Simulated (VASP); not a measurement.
# InSb (Imm2) in VASP: single point with PBEsol

Aim: the single point of InSb with PBEsol.

All numbers are computed with VASP 6.6.1; they aren't measurements. Logs are shortened: lines on timing, memory, paths and dates and some standing lists are left out, and cuts for length are marked.

## 1. The cell of the first run

It takes space group Imm2 (No. 44, orthorhombic). Conventional cell: a = 4.572 Å, b = 4.572 Å, c = 6.466 Å, α = 90.00°, β = 90.00°, γ = 90.00°. Within 3.6 Å of In (site symmetry mm2) lie 4 Sb at 2.74 to 2.86 Å. Within 3.6 Å of Sb (site symmetry mm2) lie 4 In at 2.74 to 2.86 Å.

## 2. Single point, PBEsol

Input file INCAR:

```
SYSTEM = InSb
ALGO     = Normal         ! electronic algorithm
EDIFF    = 1E-6           ! SCF threshold, eV
ENCUT    = 500            ! plane-wave cutoff, eV
GGA      = PS             ! functional
GGA_COMPAT= .FALSE.      
ISIF     = 2              ! what is computed and relaxed
ISMEAR   = 0              ! smearing method
LASPH    = .TRUE.         ! aspherical terms in the spheres
LCHARG   = .TRUE.         ! write CHGCAR
LELF     = .TRUE.         ! ELF
LREAL    = .FALSE.        ! projectors in reciprocal space
LVHAR    = .TRUE.       
LWAVE    = .FALSE.        ! write WAVECAR
NBANDS   = 16             ! bands
NELM     = 120            ! most SCF steps
PREC     = Accurate       ! precision mode
SIGMA    = 0.15           ! smearing width, eV
```

Input file KPOINTS:

```
k-points
0
G
  12 12 12
  0 0 0
```

Input file POSCAR:

```
InSb
1.0
    0.0000000000      3.2330727344      3.2330727344
    3.2330727344      0.0000000000      3.2330727344
    3.2330727344      3.2330727344      0.0000000000
In Sb
1 1
Direct
   -0.0079751376      0.0079751376     -0.0079751376
    0.7575204447      0.7424795553      0.7575204447
```

Potentials or basis: VASP PAW PBE potentials, release 64 (In_d, Sb).

Launch:

```sh
$ cat potpaw_PBE.64/In_d/POTCAR potpaw_PBE.64/Sb/POTCAR > POTCAR
$ mpirun -np 1 vasp_std > vasp.out
```

OUTCAR:

```text
SYSTEM = InSb
   EDIFF = 1E-6
   ENCUT = 500
   GGA = PS
   ISIF = 2
   ISMEAR = 0
   LASPH = .TRUE.
   LREAL = .FALSE.
   NELM = 120
   PREC = Accurate

 ion  position               nearest neighbor table
   1  0.992  0.008  0.992-   2 2.74   2 2.74   2 2.86   2 2.86
   2  0.758  0.742  0.758-   1 2.74   1 2.74   1 2.86   1 2.86

  LATTYP: Found a face centered cubic cell.
 ALAT       =     6.4661454688

  Lattice vectors:

 A1 = (   0.0000000000,   3.2330727344,   3.2330727344)
 A2 = (   3.2330727344,   0.0000000000,   3.2330727344)
 A3 = (   3.2330727344,   3.2330727344,   0.0000000000)

Analysis of symmetry for initial positions (statically):
=====================================================================
 Subroutine PRICEL returns:
 Original cell was already a primitive cell.

 Routine SETGRP: Setting up the symmetry group for a
 face centered cubic supercell.

 Subroutine GETGRP returns: Found  4 space group operations
 (whereof  4 operations were pure point group operations)
 out of a pool of 48 trial point group operations.

The static configuration has the point symmetry C_2v.

Analysis of symmetry for dynamics (positions and initial velocities):
=====================================================================
 Subroutine PRICEL returns:
 Original cell was already a primitive cell.

 Routine SETGRP: Setting up the symmetry group for a
 face centered cubic supercell.

 Subroutine GETGRP returns: Found  4 space group operations
 (whereof  4 operations were pure point group operations)
 out of a pool of 48 trial point group operations.

The dynamic configuration has the point symmetry C_2v.

 Subroutine INISYM returns: Found  4 space group operations
 (whereof  4 operations are pure point group operations),
 and found     1 'primitive' translations

----------------------------------------------------------------------------------------

                                     Primitive cell

  volume of cell :      67.5891

  direct lattice vectors                    reciprocal lattice vectors
     0.000000000  3.233072734  3.233072734    -0.154651640  0.154651640  0.154651640
     3.233072734  0.000000000  3.233072734     0.154651640 -0.154651640  0.154651640
     3.233072734  3.233072734  0.000000000     0.154651640  0.154651640 -0.154651640

  length of vectors
     4.572255309  4.572255309  4.572255309     0.267864498  0.267864498  0.267864498

  position of ions in fractional coordinates (direct lattice)
     0.992024862  0.007975138  0.992024862
     0.757520445  0.742479555  0.757520445

  ion indices of the primitive-cell ions
   primitive index   ion index
                 1           1
                 2           2

----------------------------------------------------------------------------------------

 KPOINTS: k-points

Automatic generation of k-mesh.
 Grid dimensions read from file:
 generate k-points for:   12   12   12

 Generating k-lattice:

  Cartesian coordinates                     Fractional coordinates (reciprocal lattice)
    -0.012887637  0.012887637  0.012887637     0.083333333  0.000000000  0.000000000
     0.012887637 -0.012887637  0.012887637     0.000000000  0.083333333  0.000000000
     0.012887637  0.012887637 -0.012887637     0.000000000  0.000000000  0.083333333

  Length of vectors
     0.022322041  0.022322041  0.022322041

  Shift w.r.t. Gamma in fractional coordinates (k-lattice)
     0.000000000  0.000000000  0.000000000

 Subroutine IBZKPT returns following result:
 ===========================================

 Found    280 irreducible k-points:

 Following reciprocal coordinates:
            Coordinates               Weight
  0.000000  0.000000  0.000000      1.000000
  0.083333  0.000000  0.000000      4.000000
  0.000000  0.083333  0.000000      4.000000
  0.166667  0.000000  0.000000      4.000000
  0.000000  0.166667  0.000000      4.000000
  0.250000  0.000000  0.000000      4.000000
[... 16 lines left out ...]
  0.250000  0.166667  0.250000      4.000000
  0.333333  0.083333  0.000000      8.000000
 [... further k-points ...]
   k-points           NKPTS =    280   k-points in BZ     NKDIM =    280   number of bands    NBANDS=     16
   number of dos      NEDOS =    301   number of ions     NIONS =      2
   total plane-waves  NPLWV =  46656
   dimension x,y,z NGX =    36 NGY =   36 NGZ =   36
   dimension x,y,z NGXF=    72 NGYF=   72 NGZF=   72
   ions per type =               1   1
   NGX,Y,Z   is equivalent  to a cutoff of  13.09, 13.09, 13.09 a.u.
   NGXF,Y,Z  is equivalent  to a cutoff of  26.18, 26.18, 26.18 a.u.
 SYSTEM =  InSb
   PREC   = accura    normal or accurate (medium, high low for compatibility)
   ISTART =      0    job   : 0-new  1-cont  2-samecut
   ICHARG =      2    charge: 1-file 2-atom 10-const
   ISPIN  =      1    spin polarized calculation?
   LNONCOLLINEAR =      F non collinear calculations
   LSORBIT =      F    spin-orbit coupling
   LASPH  =      T    aspherical Exc in radial PAW
   ENCUT  =  500.0 eV  36.75 Ry    6.06 a.u.   8.34  8.34  8.34*2*pi/ulx,y,z
   NELM   =    120;   NELMIN=  2; NELMDL= -5     # of ELM steps
   EDIFF  = 0.1E-05   stopping-criterion for ELM
   LREAL  =      F    real-space projection
   EDIFFG = 0.1E-04   stopping-criterion for IOM
   NSW    =      0    number of steps for IOM
   IBRION =     -1    ionic relax: 0-MD 1-quasi-New 2-CG
   NFREE  =      0    steps in history (QN), initial steepest desc. (CG)
   ISIF   =      2    stress and relaxation
   ISYM   =      2    0-nonsym 1-usesym 2-fastsym
   POTIM  = 0.5000    time-step for ionic-motion
   TEBEG  =    0.0;   TEEND  =   0.0 temperature during run
   PSTRESS=    0.0 pullay stress
   NELECT =      18.0000    total number of electrons
   NUPDOWN=      -1.0000    fix difference up-down
   EMIN   =  10.00;   EMAX   =-10.00  energy-range for DOS
   EFERMI =   0.00;   METHOD = LEGACY
   ISMEAR =     0;   SIGMA  =   0.15  broadening in eV -4-tet -1-fermi 0-gaus
   EFERMI_NEDOS =   21; number of points for ismear=-14 and -15
   IALGO  =     38    algorithm
   IMIX   =      4    mixing-type and parameters
     AMIX     =   0.40;   BMIX     =  1.00
     AMIX_MAG =   1.60;   BMIX_MAG =  1.00
  volume/ion in A,a.u.               =      33.79       228.06
  Fermi-wavevector in a.u.,A,eV,Ry     =   1.053271  1.990394 15.094033  1.109380
  Thomas-Fermi vector in A             =   2.188386
   LORBIT       =      0    0 simple, 1 ext, 2 COOP (PROOUT), +10 PAW based schemes
   GGA     = PS    functional components
   LHFCALC =     F    Hartree Fock is set to
   AEXX    =    0.0000 exact exchange contribution
   IVDW    =     0    specifies the selected vdW correction
   LEPSILON=     F    determine dielectric tensor
   LRPA    =     F    only Hartree local field effects (RPA)
 non-spin polarized calculation
 Gauss-broadening in eV      SIGMA  =   0.15
  energy-cutoff  :      500.00
  volume of cell :       67.59
 maximum number of plane-waves:      1736
 NGX is ok and might be reduce to    36
   NGX = 17   NGY = 17   NGZ = 17

 number of electron      18.0000005 magnetization

 Free energy of the ion-electron system (eV)
  ---------------------------------------------------
  ext. energy  EPLUGINS =         0.00000000
  ---------------------------------------------------
  free energy    TOTEN  =        -7.65954129 eV

  energy without entropy =       -7.65923795  energy(sigma->0) =       -7.65938962

 E-fermi :   5.2393     XC(G=0):  -8.8953

 val. band max:        5.2231599580   @ k =   0.0000   0.0000   0.0000
 cond. band min:       5.3951316048   @ k =   0.5000   0.0000   0.0000
 fundamental gap:      0.1719716468
 Fermi energy:         5.2392585279

 k-point     1 :       0.0000    0.0000    0.0000
  band No.  band energies     occupation
      1      -9.5599      2.00000
      2      -9.5497      2.00000
      3      -9.5249      2.00000
      4      -9.4541      2.00000
      5      -9.4524      2.00000
      6      -5.7646      2.00000
[... 8 lines left out ...]
     15      13.3135      0.00000
     16      13.3220      0.00000

 k-point     2 :       0.0833    0.0000    0.0000
  band No.  band energies     occupation
      1      -9.5584      2.00000
      2      -9.5513      2.00000
      3      -9.5258      2.00000
      4      -9.4542      2.00000
      5      -9.4524      2.00000
      6      -5.7018      2.00000
[... 8 lines left out ...]
     15      12.7572      0.00000
     16      12.7842      0.00000

 k-point     3 :       0.0000    0.0833    0.0000
  band No.  band energies     occupation
      1      -9.5631      2.00000
      2      -9.5477      2.00000
      3      -9.5235      2.00000
      4      -9.4543      2.00000
      5      -9.4528      2.00000
      6      -5.6993      2.00000
[... 8 lines left out ...]
     15      12.7096      0.00000
     16      12.7447      0.00000

 k-point     4 :       0.1667    0.0000    0.0000
  band No.  band energies     occupation
      1      -9.5573      2.00000
      2      -9.5542      2.00000
      3      -9.5265      2.00000
      4      -9.4544      2.00000
      5      -9.4521      2.00000
      6      -5.5183      2.00000
[... 8 lines left out ...]
     15      12.3346      0.00000
     16      12.3573      0.00000
[... 324 lines left out ...]
 k-point    22 :       0.0833    0.0000    0.2500
  band No.  band energies     occupation
      1      -9.5728      2.00000
      2      -9.5474      2.00000
      3      -9.5187      2.00000
      4      -9.4543      2.00000
      5      -9.4525      2.00000
      6      -5.2793      2.00000
[... 8 lines left out ...]
     15      12.3014      0.00000
     16      12.8726      0.00000

 k-point    23 :       0.2500    0.1667    0.2500
  band No.  band energies     occupation
      1      -9.5791      2.00000
      2      -9.5422      2.00000
      3      -9.5131      2.00000
      4      -9.4562      2.00000
      5      -9.4525      2.00000
      6      -5.2669      2.00000
[... 8 lines left out ...]
     15      12.4768      0.00000
     16      12.8384      0.00000

 k-point    24 :       0.3333    0.0833    0.0000
  band No.  band energies     occupation
      1      -9.5789      2.00000
      2      -9.5420      2.00000
      3      -9.5230      2.00000
      4      -9.4561      2.00000
      5      -9.4487      2.00000
      6      -4.9541      2.00000
[... 8 lines left out ...]
     15      12.5390      0.00000
     16      13.2710      0.00000

 [... further k-points ...]

------------------------ aborting loop because EDIFF is reached ----------------------------------------

  FORCE on cell =-STRESS in cart. coord.  units (eV):
  Direction    XX          YY          ZZ          XY          YZ          ZX
  --------------------------------------------------------------------------------------
  -------------------------------------------------------------------------------------
  Total        0.5777472      0.4811391      0.5777472      0.0000000      0.0000000      0.8138959
  in kB       13.6953140     11.4052492     13.6953140      0.0000000      0.0000000     19.2931456
  external PRESSURE =      12.9319591 kB  Pullay stress =       0.0000000 kB

 VOLUME and BASIS-vectors are now :
 -----------------------------------------------------------------------------
  energy-cutoff  :      500.00
  volume of cell :       67.59
      direct lattice vectors                 reciprocal lattice vectors
     0.000000000  3.233072734  3.233072734    -0.154651640  0.154651640  0.154651640
     3.233072734  0.000000000  3.233072734     0.154651640 -0.154651640  0.154651640
     3.233072734  3.233072734  0.000000000     0.154651640  0.154651640 -0.154651640

 POSITION                                       TOTAL-FORCE (eV/Angst)
 -----------------------------------------------------------------------------------
      3.23307      6.41458      3.23307         0.000000      0.700151      0.000000
      4.84961      4.89824      4.84961         0.000000     -0.700151      0.000000
 -----------------------------------------------------------------------------------
    total drift:                               -0.000000      0.000322     -0.000000

  FREE ENERGIE OF THE ION-ELECTRON SYSTEM (eV)
  ---------------------------------------------------
  free  energy   TOTEN  =        -7.6595412899 eV

  energy  without entropy=       -7.6592379521  energy(sigma->0) =       -7.65938962
```

Wall time 2.7 min (1 thread of Intel Xeon 6975P-C, shared host); peak memory 0.44 GiB.

Results:

| Property | Result |
| --- | --- |
| Free energy | -7.6595 eV |
| Pressure | 1.3 GPa |
| Largest force | 0.700 eV/Å |

Forces in eV/Å, atoms in the order of the input:
```
In   0.000  0.700  0.000
Sb   0.000 -0.700  0.000
```

Stress tensor (GPa, compression positive):
```
1.37 0.00 1.93
0.00 1.14 0.00
1.93 0.00 1.37
```

Caveat: the PAW data sets were made with another functional, which shifts forces and pressure a little; spin-orbit coupling is left out, which moves the levels of the heavy elements.
